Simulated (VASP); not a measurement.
Runs of VASP 6.6.1 on HfC. The structure is that of space group Fm-3m (No. 225), or close to it. The cells are those of the table. 

```tsv
task	cell	gap on the mesh (eV)	pressure (GPa)
single point	a = 3.289 Å, angles 60.0°, 2 atoms	none	-0.8
single point	a = 3.385 Å, angles 60.0°, 2 atoms	none	(a)
relaxation of cell and atoms	relaxed from a = 3.302 Å, angles 60.0°, 2 atoms	none	0.0
single point	a = 3.354 Å, angles 60.0°, 2 atoms	none	-13.1
single point	a = 3.222 Å, angles 60.0°, 2 atoms	none	15.8
```

Alike in all rows: level PBE; potentials or basis VASP PAW PBE potentials, release 64 (Hf_pv, C); no spin polarisation; k mesh 16 × 16 × 16; cutoff (eV) 600; smearing gaussian 0.1 eV.

Question: Estimate the missing entries.

Answer: (a) -17.9.

Caveats: spin-orbit coupling is left out, which moves the levels of the heavy elements; the cell stands under tension (at least some runs); the cell stands under pressure (at least some runs).

A k mesh can miss the band edges, and the runs leave out spin-orbit coupling on Hf.

A gap of «none» marks levels without a gap at the run's occupations.

Wall-clock times with 2 atoms in the input: PBE single point (4 runs), 49 to 73 s each; PBE cell relaxation, 2.2 min. They ran on one MPI rank of Intel Xeon (Emerald Rapids) or Intel Xeon 8481C. Launch command: `mpirun -np 1 vasp_std > vasp.out`. Each time covers all that its run computed. The hosts were shared with other jobs.
